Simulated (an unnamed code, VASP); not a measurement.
# One calculation of KI, two programs

```xyz
2
Lattice="0.0000 3.9833 3.9833 3.9833 0.0000 3.9833 3.9833 3.9833 0.0000" Properties=species:S:1:pos:R:3 pbc="T T T"
K     0.0000    0.0000    0.0000
I     1.9917    1.9917    1.9917
```

Change from the starting cell: hydrostatic strain +0.4%.

Alike in both runs: task single point; functional r2SCAN; k mesh 6 × 6 × 6; no spin polarisation.

|  | VASP | unnamed code |
| --- | --- | --- |
| version | VASP 6.6.1 | unnamed code |
| potentials or method | VASP PAW PBE potentials, release 64 (K_sv, I) | plane waves, PAW |
| plane-wave cutoff (eV) | 520 | 500 |
| occupations | gaussian, width 0.01 eV | fixed |
| valence electrons in the cell | 16 | 26 |

```csv
,VASP,unnamed code,unnamed code less VASP
gap on the k mesh at the Fermi level (eV),4.45,4.46,+0.004
pressure (GPa),-0.1,-0.1,0.00
```

VASP's potentials were made for PBE, not for r2SCAN. VASP's potentials hold 16 valence electrons a cell and the unnamed code's 26, so a difference there can come from the potentials and not from the codes.

Spin-orbit coupling is off throughout.

Time and hardware:

- unnamed code: 3.2 s of wall time on 4 threads of an Arm Neoverse V1, started by `dft run input.yaml --threads 4 --pin off --max-ram 3686MiB --backend cpu --events-out ev --progress --plain --runs-dir out`.

Each run was timed once on a shared host, so it is rough. A run may also have computed things that aren't shown. The unnamed code was a development build.
